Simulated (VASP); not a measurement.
# Al (Fm-3m) in VASP: notebook

Runs on Al. Level: PBE+D3(BJ). Tasks: single point, relaxation of cell and atoms.

Program: VASP 6.6.1. These are calculated values, not measurements. Logs are shortened: lines on timing, memory, paths and dates and some standing lists are left out, and cuts for length are marked.

## Step 1: The cell of the first run

It takes space group Fm-3m (No. 225, cubic). Conventional cell: a = 3.791 Å, b = 3.791 Å, c = 3.791 Å, α = 90.00°, β = 90.00°, γ = 90.00°. Within 3.5 Å of Al (site symmetry m-3m) lie 12 Al at 2.68 Å.

## Step 2: Single point, PBE+D3(BJ)

File INCAR:

```
SYSTEM = Al
PREC = Accurate ; ENCUT = 500
EDIFF = 1E-6 ; ISMEAR = -1
SIGMA = 0.15 ; LREAL = .FALSE.
LASPH = .TRUE. ; NELM = 120
ALGO = Normal ; ISIF = 2
LWAVE = .FALSE. ; LCHARG = .FALSE.
GGA = PE ; IVDW = 12
NBANDS = 8 ; GGA_COMPAT = .FALSE.
```

File KPOINTS:

```
regular mesh
0
G
  20 20 20
  0 0 0
```

File POSCAR:

```
Al
1.0
    0.0000000000      1.8953341081      1.8953341081
    1.8953341081      0.0000000000      1.8953341081
    1.8953341081      1.8953341081      0.0000000000
Al
1
Direct
    0.0000000000      0.0000000000      0.0000000000
```

Potentials or basis: VASP PAW PBE potentials, release 64 (Al).

Command:

```console
$ cat potpaw_PBE.64/Al/POTCAR > POTCAR
$ mpirun -np 1 vasp_std > vasp.out
```

OUTCAR:

```text
SYSTEM = Al
   PREC = Accurate
   ENCUT = 500
   EDIFF = 1E-6
   ISMEAR = -1
   LREAL = .FALSE.
   LASPH = .TRUE.
   NELM = 120
   ISIF = 2
   GGA = PE
   IVDW = 12
 IVDW          = 12

 ion  position               nearest neighbor table
   1  0.000  0.000  0.000-

  LATTYP: Found a face centered cubic cell.
 ALAT       =     3.7906682162

  Lattice vectors:

 A1 = (   0.0000000000,   1.8953341081,   1.8953341081)
 A2 = (   1.8953341081,   0.0000000000,   1.8953341081)
 A3 = (   1.8953341081,   1.8953341081,   0.0000000000)

Analysis of symmetry for initial positions (statically):
=====================================================================
 Subroutine PRICEL returns:
 Original cell was already a primitive cell.

 Routine SETGRP: Setting up the symmetry group for a
 face centered cubic supercell.

 Subroutine GETGRP returns: Found 48 space group operations
 (whereof 48 operations were pure point group operations)
 out of a pool of 48 trial point group operations.

The static configuration has the point symmetry O_h .

Analysis of symmetry for dynamics (positions and initial velocities):
=====================================================================
 Subroutine PRICEL returns:
 Original cell was already a primitive cell.

 Routine SETGRP: Setting up the symmetry group for a
 face centered cubic supercell.

 Subroutine GETGRP returns: Found 48 space group operations
 (whereof 48 operations were pure point group operations)
 out of a pool of 48 trial point group operations.

The dynamic configuration has the point symmetry O_h .

 Subroutine INISYM returns: Found 48 space group operations
 (whereof 48 operations are pure point group operations),
 and found     1 'primitive' translations

----------------------------------------------------------------------------------------

                                     Primitive cell

  volume of cell :      13.6172

  direct lattice vectors                    reciprocal lattice vectors
     0.000000000  1.895334108  1.895334108    -0.263805731  0.263805731  0.263805731
     1.895334108  0.000000000  1.895334108     0.263805731 -0.263805731  0.263805731
     1.895334108  1.895334108  0.000000000     0.263805731  0.263805731 -0.263805731

  length of vectors
     2.680407201  2.680407201  2.680407201     0.456924930  0.456924930  0.456924930

  position of ions in fractional coordinates (direct lattice)
     0.000000000  0.000000000  0.000000000

  ion indices of the primitive-cell ions
   primitive index   ion index
                 1           1

----------------------------------------------------------------------------------------

 KPOINTS: regular mesh

Automatic generation of k-mesh.
 Grid dimensions read from file:
 generate k-points for:   20   20   20

 Generating k-lattice:

  Cartesian coordinates                     Fractional coordinates (reciprocal lattice)
    -0.013190287  0.013190287  0.013190287     0.050000000  0.000000000  0.000000000
     0.013190287 -0.013190287  0.013190287     0.000000000  0.050000000  0.000000000
     0.013190287  0.013190287 -0.013190287     0.000000000  0.000000000  0.050000000

  Length of vectors
     0.022846246  0.022846246  0.022846246

  Shift w.r.t. Gamma in fractional coordinates (k-lattice)
     0.000000000  0.000000000  0.000000000

 Subroutine IBZKPT returns following result:
 ===========================================

 Found    256 irreducible k-points:

 Following reciprocal coordinates:
            Coordinates               Weight
  0.000000  0.000000  0.000000      1.000000
  0.050000  0.000000  0.000000      8.000000
  0.100000  0.000000  0.000000      8.000000
  0.150000  0.000000  0.000000      8.000000
  0.200000  0.000000  0.000000      8.000000
  0.250000  0.000000  0.000000      8.000000
[... 16 lines left out ...]
 -0.400000  0.050000  0.000000     24.000000
 -0.350000  0.050000  0.000000     24.000000
 [... further k-points ...]
   k-points           NKPTS =    256   k-points in BZ     NKDIM =    256   number of bands    NBANDS=      8
   number of dos      NEDOS =    301   number of ions     NIONS =      1
   total plane-waves  NPLWV =   8000
   dimension x,y,z NGX =    20 NGY =   20 NGZ =   20
   dimension x,y,z NGXF=    40 NGYF=   40 NGZF=   40
   ions per type =               1
   NGX,Y,Z   is equivalent  to a cutoff of  12.40, 12.40, 12.40 a.u.
   NGXF,Y,Z  is equivalent  to a cutoff of  24.81, 24.81, 24.81 a.u.
 SYSTEM =  Al
   PREC   = accura    normal or accurate (medium, high low for compatibility)
   ISTART =      0    job   : 0-new  1-cont  2-samecut
   ICHARG =      2    charge: 1-file 2-atom 10-const
   ISPIN  =      1    spin polarized calculation?
   LNONCOLLINEAR =      F non collinear calculations
   LSORBIT =      F    spin-orbit coupling
   LASPH  =      T    aspherical Exc in radial PAW
   ENCUT  =  500.0 eV  36.75 Ry    6.06 a.u.   4.89  4.89  4.89*2*pi/ulx,y,z
   NELM   =    120;   NELMIN=  2; NELMDL= -5     # of ELM steps
   EDIFF  = 0.1E-05   stopping-criterion for ELM
   LREAL  =      F    real-space projection
   EDIFFG = 0.1E-04   stopping-criterion for IOM
   NSW    =      0    number of steps for IOM
   IBRION =     -1    ionic relax: 0-MD 1-quasi-New 2-CG
   NFREE  =      0    steps in history (QN), initial steepest desc. (CG)
   ISIF   =      2    stress and relaxation
   ISYM   =      2    0-nonsym 1-usesym 2-fastsym
   POTIM  = 0.5000    time-step for ionic-motion
   TEBEG  =    0.0;   TEEND  =   0.0 temperature during run
   PSTRESS=    0.0 pullay stress
   NELECT =       3.0000    total number of electrons
   NUPDOWN=      -1.0000    fix difference up-down
   EMIN   =  10.00;   EMAX   =-10.00  energy-range for DOS
   EFERMI =   0.00;   METHOD = LEGACY
   ISMEAR =    -1;   SIGMA  =   0.15  broadening in eV -4-tet -1-fermi 0-gaus
   EFERMI_NEDOS =   21; number of points for ismear=-14 and -15
   IALGO  =     38    algorithm
   IMIX   =      4    mixing-type and parameters
     AMIX     =   0.40;   BMIX     =  1.00
     AMIX_MAG =   1.60;   BMIX_MAG =  1.00
  volume/ion in A,a.u.               =      13.62        91.89
  Fermi-wavevector in a.u.,A,eV,Ry     =   0.988749  1.868465 13.301395  0.977625
  Thomas-Fermi vector in A             =   2.120298
   LORBIT       =      0    0 simple, 1 ext, 2 COOP (PROOUT), +10 PAW based schemes
   GGA     = PE    functional components
   LHFCALC =     F    Hartree Fock is set to
   AEXX    =    0.0000 exact exchange contribution
   IVDW    =    12    specifies the selected vdW correction
   LEPSILON=     F    determine dielectric tensor
   LRPA    =     F    only Hartree local field effects (RPA)
 non-spin polarized calculation
  energy-cutoff  :      500.00
  volume of cell :       13.62
 maximum number of plane-waves:       360
   NGX =  9   NGY =  9   NGZ =  9

 number of electron       3.0000000 magnetization

 Free energy of the ion-electron system (eV)
  ---------------------------------------------------
  ext. energy  EPLUGINS =         0.00000000
  ---------------------------------------------------
  free energy    TOTEN  =        -3.58672800 eV

  energy without entropy =       -3.56187399  energy(sigma->0) =       -3.57430100

 E-fermi :  10.1568     XC(G=0): -10.9125

 val. band max:       10.1481305795   @ k =  -0.3500   0.4000   0.0500
 cond. band min:      10.1622547394   @ k =  -0.4500   0.4000   0.0500
 fundamental gap:      0.0141241600
 Fermi energy:        10.1567806474

 k-point     1 :       0.0000    0.0000    0.0000
  band No.  band energies     occupation
      1      -2.3719      2.00000
      2      23.8965      0.00000
      3      23.8965      0.00000
      4      23.8965      0.00000
      5      26.9688      0.00000
      6      26.9688      0.00000
      7      26.9688      0.00000
      8      28.0869      0.00000

 k-point     2 :       0.0500    0.0000    0.0000
  band No.  band energies     occupation
      1      -2.2948      2.00000
      2      22.6562      0.00000
      3      23.7404      0.00000
      4      23.7404      0.00000
      5      27.2091      0.00000
      6      27.2505      0.00000
      7      27.2505      0.00000
      8      29.0235      0.00000

 k-point     3 :       0.1000    0.0000    0.0000
  band No.  band energies     occupation
      1      -2.0636      2.00000
      2      20.5192      0.00000
      3      23.3941      0.00000
      4      23.3941      0.00000
      5      27.0912      0.00000
      6      27.9709      0.00000
      7      27.9709      0.00000
      8      30.3098      0.00000

 k-point     4 :       0.1500    0.0000    0.0000
  band No.  band energies     occupation
      1      -1.6794      2.00000
      2      18.2882      0.00000
      3      23.0219      0.00000
      4      23.0219      0.00000
      5      26.8379      0.00000
      6      28.8779      0.00000
      7      28.8779      0.00000
      8      29.2449      0.00000

 k-point     5 :       0.2000    0.0000    0.0000
  band No.  band energies     occupation
      1      -1.1437      2.00000
      2      16.0996      0.00000
      3      22.7041      0.00000
      4      22.7041      0.00000
      5      26.5793      0.00000
      6      27.9787      0.00000
      7      27.9787      0.00000
      8      30.1887      0.00000

 k-point     6 :       0.2500    0.0000    0.0000
  band No.  band energies     occupation
      1      -0.4586      2.00000
      2      13.9945      0.00000
      3      22.4727      0.00000
      4      22.4727      0.00000
      5      26.3772      0.00000
      6      26.9190      0.00000
      7      26.9190      0.00000
      8      31.4395      0.00000

 k-point     7 :       0.3000    0.0000    0.0000
  band No.  band energies     occupation
      1       0.3731      2.00000
      2      11.9916      0.00001
      3      22.3399      0.00000
      4      22.3399      0.00000
      5      25.9670      0.00000
      6      25.9670      0.00000
      7      26.2660      0.00000
      8      30.5054      0.00000

 k-point     8 :       0.3500    0.0000    0.0000
  band No.  band energies     occupation
      1       1.3480      2.00000
      2      10.1017      1.18158
      3      22.3073      0.00000
      4      22.3073      0.00000
      5      25.1441      0.00000
      6      25.1441      0.00000
      7      26.2604      0.00000
      8      29.6484      0.00000

 k-point     9 :       0.4000    0.0000    0.0000
  band No.  band energies     occupation
      1       2.4607      2.00000
      2       8.3338      1.99999
      3      22.3654      0.00000
      4      22.3654      0.00000
      5      24.4702      0.00000
      6      24.4702      0.00000
      7      26.3549      0.00000
      8      28.9132      0.00000

 k-point    10 :       0.4500    0.0000    0.0000
  band No.  band energies     occupation
      1       3.6973      2.00000
      2       6.7038      2.00000
      3      22.4781      0.00000
      4      22.4781      0.00000
      5      23.9866      0.00000
      6      23.9866      0.00000
      7      26.5063      0.00000
      8      28.3685      0.00000
[... 78 lines left out ...]
 k-point    18 :       0.3500    0.0500    0.0000
  band No.  band energies     occupation
      1       1.0740      2.00000
      2      10.7771      0.03149
      3      21.2632      0.00000
      4      22.4287      0.00000
      5      24.0068      0.00000
      6      26.5702      0.00000
      7      27.1985      0.00000
      8      30.3678      0.00000

 k-point    19 :       0.4000    0.0500    0.0000
  band No.  band energies     occupation
      1       2.1409      2.00000
      2       8.9699      1.99927
      3      21.3244      0.00000
      4      22.1971      0.00000
      5      23.5401      0.00000
      6      25.8122      0.00000
      7      27.2698      0.00000
      8      29.6262      0.00000

 k-point    20 :       0.4500    0.0500    0.0000
  band No.  band energies     occupation
      1       3.3384      2.00000
      2       7.2923      2.00000
      3      21.5036      0.00000
      4      21.8265      0.00000
      5      23.4596      0.00000
      6      25.1783      0.00000
      7      27.4105      0.00000
      8      29.0215      0.00000

 k-point    21 :       0.5000    0.0500    0.0000
  band No.  band energies     occupation
      1       4.5987      2.00000
      2       5.8136      2.00000
      3      21.4186      0.00000
      4      21.7985      0.00000
      5      23.6676      0.00000
      6      24.6742      0.00000
      7      27.4932      0.00000
      8      28.7189      0.00000

 k-point    22 :      -0.4500    0.0500    0.0000
  band No.  band energies     occupation
      1       4.1900      2.00000
      2       6.2660      2.00000
      3      21.0728      0.00000
      4      22.2008      0.00000
      5      24.0654      0.00000
      6      24.3097      0.00000
      7      27.3560      0.00000
      8      28.8922      0.00000

 k-point    23 :      -0.4000    0.0500    0.0000
  band No.  band energies     occupation
      1       2.9259      2.00000
      2       7.8356      2.00000
      3      20.8275      0.00000
      4      22.6807      0.00000
      5      24.1144      0.00000
      6      24.6125      0.00000
      7      27.1387      0.00000
      8      29.4019      0.00000

 k-point    24 :      -0.3500    0.0500    0.0000
  band No.  band energies     occupation
      1       1.7701      2.00000
      2       9.5580      1.96374
      3      20.6961      0.00000
      4      23.1309      0.00000
      5      24.1936      0.00000
      6      25.2893      0.00000
      7      26.9908      0.00000
      8      30.0883      0.00000

 [... further k-points ...]

------------------------ aborting loop because EDIFF is reached ----------------------------------------

 Edisp (eV)   -0.41080

 E8    (eV) :    -0.1843

  FORCE on cell =-STRESS in cart. coord.  units (eV):
  Direction    XX          YY          ZZ          XY          YZ          ZX
  --------------------------------------------------------------------------------------
  -------------------------------------------------------------------------------------
  Total       1.52785     1.52785     1.52785    -0.00000    -0.00000     0.00000
  in kB     179.76465   179.76465   179.76465    -0.00000    -0.00000     0.00000
  external pressure =      179.76 kB  Pullay stress =        0.00 kB

 VOLUME and BASIS-vectors are now :
 -----------------------------------------------------------------------------
  energy-cutoff  :      500.00
  volume of cell :       13.62
      direct lattice vectors                 reciprocal lattice vectors
     0.000000000  1.895334108  1.895334108    -0.263805731  0.263805731  0.263805731
     1.895334108  0.000000000  1.895334108     0.263805731 -0.263805731  0.263805731
     1.895334108  1.895334108  0.000000000     0.263805731  0.263805731 -0.263805731

 POSITION                                       TOTAL-FORCE (eV/Angst)
 -----------------------------------------------------------------------------------
      0.00000      0.00000      0.00000         0.000000     -0.000000      0.000000
 -----------------------------------------------------------------------------------
    total drift:                                0.000000      0.000000     -0.000000

  FREE ENERGIE OF THE ION-ELECTRON SYSTEM (eV)
  ---------------------------------------------------
  free  energy   TOTEN  =        -3.9975326254 eV

  energy  without entropy=       -3.9726786102  energy(sigma->0) =       -3.98510562
```

Wall time 17 s (1 thread of Intel Xeon 8481C, shared host); peak memory 0.14 GiB.

Results:

| Property | Result |
| --- | --- |
| Free energy | -3.9975 eV |
| Pressure | 18.0 GPa |
| Band gap on the k mesh | zero (an odd number of electrons rules out a gap without spin polarisation) |
| Dispersion energy per atom | -0.411 eV |

Levels at points of the mesh, in eV from the Fermi level:
| k point | band 1 | band 2 | band 3 | band 4 | band 5 | band 6 |
| --- | --- | --- | --- | --- | --- | --- |
| (0.00, 0.00, 0.00) | -12.53 | 13.74 | 13.74 | 13.74 | 16.81 | 16.81 |
| (0.50, 0.00, 0.00) | -5.38 | -4.66 | 12.39 | 12.39 | 13.64 | 13.64 |
| (0.50, 0.50, 0.00) | -3.39 | -1.71 | 5.29 | 6.58 | 6.58 | 11.14 |

Caveat: the cell stands under pressure.

(Continued in part 2 of 2.)

The gap in the log of VASP goes by the Fermi energy; the results here count the filled bands.